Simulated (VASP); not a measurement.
# Al (P6_3/mmc) in VASP: further runs

The runs below take Al through vibrations by perturbation theory, with LDA.

Everything below comes from runs of VASP 6.6.1. Logs are shortened: lines on timing, memory, paths and dates and some standing lists are left out, and cuts for length are marked.

## 1. The cell of the first run

It takes space group P6_3/mmc (No. 194, hexagonal). The conventional cell has a = 2.799 Å, b = 2.799 Å, c = 4.610 Å, α = 90.00°, β = 90.00°, γ = 120.00°. Al (site symmetry -6m2) has 12 Al at 2.80 to 2.81 Å within 3.7 Å.

This isn't the form of Al at room conditions, which is fcc.

## 2. Vibrations by perturbation theory, LDA (15.64 Å³/atom)

The input, INCAR:

```
PREC = Accurate
ENCUT = 520
EDIFF = 1E-8
ISMEAR = -1
SIGMA = 0.15
LREAL = F
LASPH = T
NELM = 80
ALGO = Fast
ISIF = 2
LWAVE = F
LCHARG = F
NBANDS = 10
IBRION = 8
NSW = 1
```

The input, KPOINTS:

```
regular mesh
0
Gamma
  18 18 10
```

The input, POSCAR:

```
Al
1.0
    2.7988393280      0.0000000000      0.0000000000
   -1.3994196640      2.4238659592      0.0000000000
    0.0000000000      0.0000000000      4.6097386729
Al
2
Direct
    0.6666666667      0.3333333333      0.7500000000
    0.3333333333      0.6666666667      0.2500000000
```

Potentials or basis: VASP PAW LDA potentials, release 64 (Al).

Launch:

```bash
$ cat potpaw_LDA.64/Al/POTCAR > POTCAR
$ mpirun -np 1 vasp_std > vasp.out
```

OUTCAR:

```text
PREC = Accurate
   ENCUT = 520
   EDIFF = 1E-8
   ISMEAR = -1
   LREAL = F
   LASPH = T
   NELM = 80
   ISIF = 2
   IBRION = 8
   NSW = 1

 ion  position               nearest neighbor table
   1  0.667  0.333  0.750-   2 2.81   2 2.81   2 2.81   2 2.81   2 2.81   2 2.81
   2  0.333  0.667  0.250-   1 2.81   1 2.81   1 2.81   1 2.81   1 2.81   1 2.81

  LATTYP: Found a hexagonal cell.
 ALAT       =     2.7988393280
 C/A-ratio  =     1.6470179716

  Lattice vectors:

 A1 = (   2.7988393280,   0.0000000000,   0.0000000000)
 A2 = (  -1.3994196640,   2.4238659592,   0.0000000000)
 A3 = (   0.0000000000,   0.0000000000,   4.6097386729)

Analysis of symmetry for initial positions (statically):
=====================================================================
 Subroutine PRICEL returns:
 Original cell was already a primitive cell.

 Routine SETGRP: Setting up the symmetry group for a
 hexagonal supercell.

 Subroutine GETGRP returns: Found 24 space group operations
 (whereof 12 operations were pure point group operations)
 out of a pool of 24 trial point group operations.

The static configuration has the point symmetry D_3d.
 The point group associated with its full space group is D_6h.

Analysis of symmetry for dynamics (positions and initial velocities):
=====================================================================
 Subroutine PRICEL returns:
 Original cell was already a primitive cell.

 Routine SETGRP: Setting up the symmetry group for a
 hexagonal supercell.

 Subroutine GETGRP returns: Found 24 space group operations
 (whereof 12 operations were pure point group operations)
 out of a pool of 24 trial point group operations.

The dynamic configuration has the point symmetry D_3d.
 The point group associated with its full space group is D_6h.

 Subroutine INISYM returns: Found 24 space group operations
 (whereof 12 operations are pure point group operations),
 and found     1 'primitive' translations

----------------------------------------------------------------------------------------

[... 484 lines left out ...]
 -----------------------------------------------------------------------------------
      1.39942      0.80796      3.45730        -0.000000      0.000000      0.000000
     -0.00000      1.61591      1.15243         0.000000     -0.000000      0.000000
 -----------------------------------------------------------------------------------
    total drift:                                0.000000     -0.000000     -0.000000

  FREE ENERGIE OF THE ION-ELECTRON SYSTEM (eV)
  ---------------------------------------------------
  free  energy   TOTEN  =        -8.3402848639 eV

  energy  without entropy=       -8.2776551698  energy(sigma->0) =       -8.30897002

[... ionic steps 2 to 3 ...]

--------------------------------------- Ionic step        4  -------------------------------------------

------------------------ aborting loop because EDIFF is reached ----------------------------------------

[... ionic steps 5 to 5 ...]

--------------------------------------- Ionic step        6  -------------------------------------------

 Free energy of the ion-electron system (eV)
  ---------------------------------------------------
  ---------------------------------------------------
  free energy    TOTEN  =        -0.01255453 eV

  energy without entropy =       -0.01255453

------------------------ aborting loop because EDIFF is reached ----------------------------------------

 INTERNAL STRAIN TENSOR  FOR ION    1  DIRECTION 3   (eV/Angst):
 -----------------------------------------------------------------------------
    -0.00283 -0.00000  0.00000
     0.00000 -0.00283 -0.00000
     0.00000 -0.00000  0.00170

 INTERNAL STRAIN TENSOR FOR ION    2 for displacements in x,y,z  (eV/Angst):
          X           Y           Z          XY          YZ          ZX
  --------------------------------------------------------------------------------
  x     0.00000     0.00000     0.00000    -0.23281     0.00000     0.00000
  y    -0.23281     0.23281     0.00000     0.00000     0.00000     0.00000
  z    -0.00000     0.00000    -0.00000     0.00000    -0.00000     0.00000

 SECOND DERIVATIVES (NOT SYMMETRIZED)
 ------------------------------------
               1X          1Y          1Z          2X          2Y          2Z
  1X    -1.137179    0.000000    0.000000    1.137179    0.000000    0.000000
  1Y     0.000000   -1.137179    0.000000    0.000000    1.137179    0.000000
  1Z     0.000000    0.000000   -5.303735    0.000000    0.000000    5.303735
  2X     1.137179    0.000000    0.000000   -1.137179    0.000000    0.000000
  2Y     0.000000    1.137179    0.000000    0.000000   -1.137179    0.000000
  2Z     0.000000    0.000000    5.303735    0.000000    0.000000   -5.303735

 Eigenvectors and eigenvalues of the dynamical matrix
 ----------------------------------------------------

   1 f  =    9.802292 THz    61.589615 2PiTHz  326.969257 cm-1    40.539003 meV
             X         Y         Z           dx          dy          dz
      1.399420  0.807955  3.457304     0.000000    0.000000    0.707107
     -0.000000  1.615911  1.152435     0.000000   -0.000000   -0.707107
[... 11 lines left out ...]
   4 f  =    0.000000 THz     0.000000 2PiTHz    0.000001 cm-1     0.000000 meV
             X         Y         Z           dx          dy          dz
      1.399420  0.807955  3.457304     0.693235   -0.129400    0.051774
     -0.000000  1.615911  1.152435     0.693235   -0.129400    0.051774

   5 f/i=    0.000000 THz     0.000000 2PiTHz    0.000002 cm-1     0.000000 meV
             X         Y         Z           dx          dy          dz
      1.399420  0.807955  3.457304     0.138957    0.661988   -0.206066
     -0.000000  1.615911  1.152435     0.138957    0.661988   -0.206066

   6 f/i=    0.000000 THz     0.000001 2PiTHz    0.000003 cm-1     0.000000 meV
             X         Y         Z           dx          dy          dz
      1.399420  0.807955  3.457304    -0.010760    0.212198    0.674430
     -0.000000  1.615911  1.152435    -0.010760    0.212198    0.674430

--------------------------------------------------------------------------------------------------------

 ELASTIC MODULI CONTR FROM IONIC RELAXATION (kBar)
 Direction    XX          YY          ZZ          XY          YZ          ZX
 --------------------------------------------------------------------------------
 XX          -2.4419      2.4419      0.0000     -0.0000      0.0000      0.0000
 YY           2.4419     -2.4419     -0.0000      0.0000     -0.0000      0.0000
 ZZ           0.0000     -0.0000     -0.0000     -0.0000     -0.0000      0.0000
 XY          -0.0000      0.0000     -0.0000     -2.4419     -0.0000      0.0000
 YZ           0.0000     -0.0000     -0.0000     -0.0000     -0.0000      0.0000
 ZX           0.0000      0.0000      0.0000      0.0000      0.0000      0.0000
 --------------------------------------------------------------------------------
```

OSZICAR:

```text
N       E                     dE             d eps       ncg     rms          rms(c)
DAV:   1    -0.563702775885E+00   -0.56370E+00   -0.23745E+03  4440   0.478E+02
DAV:   2    -0.823637907353E+01   -0.76727E+01   -0.74248E+01  5902   0.564E+01
DAV:   3    -0.840296660190E+01   -0.16659E+00   -0.16453E+00  5858   0.644E+00
DAV:   4    -0.840356139199E+01   -0.59479E-03   -0.59472E-03  5304   0.438E-01
[... 32 lines left out ...]
RMM:   6    -0.125542935628E-01   -0.29430E-05    0.34070E-07 11061   0.694E-04    0.249E-04
RMM:   7    -0.125545079891E-01   -0.21443E-06   -0.40999E-08 11186   0.187E-04    0.217E-05
RMM:   8    -0.125545382403E-01   -0.30251E-07   -0.75719E-08 11562   0.341E-05    0.140E-05
RMM:   9    -0.125545338365E-01    0.44038E-08    0.27905E-08 11541   0.105E-05    0.885E-06
 Linear response finished
```

It took 2.2 min on 1 thread of Intel Xeon 6975P-C (Granite Rapids), shared host; peak memory 0.62 GiB.

Results:

```yaml
Highest_phonon_frequency_at_Γ: 327 cm⁻¹
```

Phonon frequencies in cm⁻¹ (negative: imaginary):
| q point | frequencies |
| --- | --- |
| (0.000, 0.000, 0.000) | 0 0 0 151 151 327 |

Caveat: the cell stands under pressure or tension, which shifts response properties.

## 3. Vibrations by perturbation theory, LDA

This run uses another cell than the first one, of 15.96 Å³/atom.

The input, INCAR:

```
ALGO = Fast
EDIFF = 1E-8
ENCUT = 520
GGA = CA
IBRION = 8
ISIF = 2
ISMEAR = -1
LASPH = T
LCHARG = F
LREAL = F
LWAVE = F
NBANDS = 10
NELM = 100
NSW = 1
PREC = Accurate
SIGMA = 0.15
```

The input, KPOINTS:

```
k-points
0
Gamma
  18 18 10
```

The input, POSCAR:

```
Al
1.0
    2.8166620376      0.0000000000      0.0000000000
   -1.4083310188      2.4393008784      0.0000000000
    0.0000000000      0.0000000000      4.6444755909
Al
2
Direct
    0.6666666667      0.3333333333      0.7500000000
    0.3333333333      0.6666666667      0.2500000000
```

Potentials or basis: VASP PAW LDA potentials, release 64 (Al).

Launch:

```bash
$ cat potpaw_LDA.64/Al/POTCAR > POTCAR
$ mpirun -np 1 vasp_std > vasp.out
```

OUTCAR:

```text
EDIFF = 1E-8
   ENCUT = 520
   GGA = CA
   IBRION = 8
   ISIF = 2
   ISMEAR = -1
   LASPH = T
   LREAL = F
   NELM = 100
   NSW = 1
   PREC = Accurate

 ion  position               nearest neighbor table
   1  0.667  0.333  0.750-   2 2.84   2 2.84   2 2.84   2 2.84   2 2.84   2 2.84
   2  0.333  0.667  0.250-   1 2.84   1 2.84   1 2.84   1 2.84   1 2.84   1 2.84

  LATTYP: Found a hexagonal cell.
 ALAT       =     2.8166620376
 C/A-ratio  =     1.6489289552

  Lattice vectors:

 A1 = (   2.8166620376,   0.0000000000,   0.0000000000)
 A2 = (  -1.4083310188,   2.4393008784,   0.0000000000)
 A3 = (   0.0000000000,   0.0000000000,   4.6444755909)

Analysis of symmetry for initial positions (statically):
=====================================================================
 Subroutine PRICEL returns:
 Original cell was already a primitive cell.

 Routine SETGRP: Setting up the symmetry group for a
 hexagonal supercell.

 Subroutine GETGRP returns: Found 24 space group operations
[... 546 lines left out ...]
     0.00000  0.00000  0.00175

 INTERNAL STRAIN TENSOR FOR ION    2 for displacements in x,y,z  (eV/Angst):
          X           Y           Z          XY          YZ          ZX
  --------------------------------------------------------------------------------
  x     0.00000     0.00000     0.00000    -0.15243     0.00000     0.00000
  y    -0.15243     0.15243     0.00000     0.00000     0.00000     0.00000
  z     0.00000    -0.00000     0.00000     0.00000    -0.00000    -0.00000

 SECOND DERIVATIVES (NOT SYMMETRIZED)
 ------------------------------------
               1X          1Y          1Z          2X          2Y          2Z
  1X    -1.041864    0.000000    0.000000    1.041864    0.000000    0.000000
  1Y     0.000000   -1.041864    0.000000    0.000000    1.041864    0.000000
  1Z     0.000000    0.000000   -4.881921    0.000000    0.000000    4.881921
  2X     1.041864    0.000000    0.000000   -1.041864    0.000000    0.000000
  2Y     0.000000    1.041864    0.000000    0.000000   -1.041864    0.000000
  2Z     0.000000    0.000000    4.881921    0.000000    0.000000   -4.881921

 Eigenvectors and eigenvalues of the dynamical matrix
 ----------------------------------------------------

   1 f  =    9.404421 THz    59.089721 2PiTHz  313.697723 cm-1    38.893543 meV
             X         Y         Z           dx          dy          dz
      1.408331  0.813100  3.483357    -0.000000    0.000000    0.707107
     -0.000000  1.626201  1.161119     0.000000   -0.000000   -0.707107
[... 16 lines left out ...]
   5 f  =    0.000000 THz     0.000000 2PiTHz    0.000002 cm-1     0.000000 meV
             X         Y         Z           dx          dy          dz
      1.408331  0.813100  3.483357    -0.172029   -0.578029    0.369173
     -0.000000  1.626201  1.161119    -0.172029   -0.578029    0.369173

   6 f/i=    0.000000 THz     0.000001 2PiTHz    0.000003 cm-1     0.000000 meV
             X         Y         Z           dx          dy          dz
      1.408331  0.813100  3.483357     0.026763    0.374661    0.599093
     -0.000000  1.626201  1.161119     0.026763    0.374661    0.599093

--------------------------------------------------------------------------------------------------------

 ELASTIC MODULI CONTR FROM IONIC RELAXATION (kBar)
 Direction    XX          YY          ZZ          XY          YZ          ZX
 --------------------------------------------------------------------------------
 XX          -1.1197      1.1197      0.0000      0.0000      0.0000      0.0000
 YY           1.1197     -1.1197      0.0000     -0.0000     -0.0000     -0.0000
 ZZ           0.0000      0.0000      0.0000      0.0000      0.0000      0.0000
 XY           0.0000     -0.0000      0.0000     -1.1197     -0.0000     -0.0000
 YZ           0.0000     -0.0000      0.0000     -0.0000     -0.0000     -0.0000
 ZX           0.0000     -0.0000      0.0000     -0.0000     -0.0000     -0.0000
 --------------------------------------------------------------------------------
```

OSZICAR:

```text
N       E                     dE             d eps       ncg     rms          rms(c)
DAV:   1    -0.862818325240E+00   -0.86282E+00   -0.23375E+03  4440   0.475E+02
DAV:   2    -0.824706936876E+01   -0.73843E+01   -0.70949E+01  5798   0.554E+01
DAV:   3    -0.840549496618E+01   -0.15843E+00   -0.15693E+00  5910   0.638E+00
[... 33 lines left out ...]
RMM:   6    -0.124170431221E-01   -0.30746E-05   -0.10000E-06 11050   0.700E-04    0.249E-04
RMM:   7    -0.124171974063E-01   -0.15428E-06   -0.14556E-06 11189   0.188E-04    0.228E-05
RMM:   8    -0.124171916890E-01    0.57173E-08   -0.44753E-07 11585   0.352E-05    0.148E-05
RMM:   9    -0.124171628637E-01    0.28825E-07   -0.45503E-08 11533   0.112E-05    0.936E-06
RMM:  10    -0.124171572599E-01    0.56038E-08   -0.66918E-08 11440   0.735E-06    0.714E-07
 Linear response finished
```

Run time: 2.1 min. Hardware: 1 thread of Intel Xeon 6975P-C (Granite Rapids), shared host; peak memory 0.63 GiB.

What came out:

```yaml
Highest_phonon_frequency_at_Γ: 314 cm⁻¹
```

Phonon frequencies in cm⁻¹ (negative: imaginary):
```tsv
q point	frequencies
(0.000, 0.000, 0.000)	0 0 0 145 145 314
```
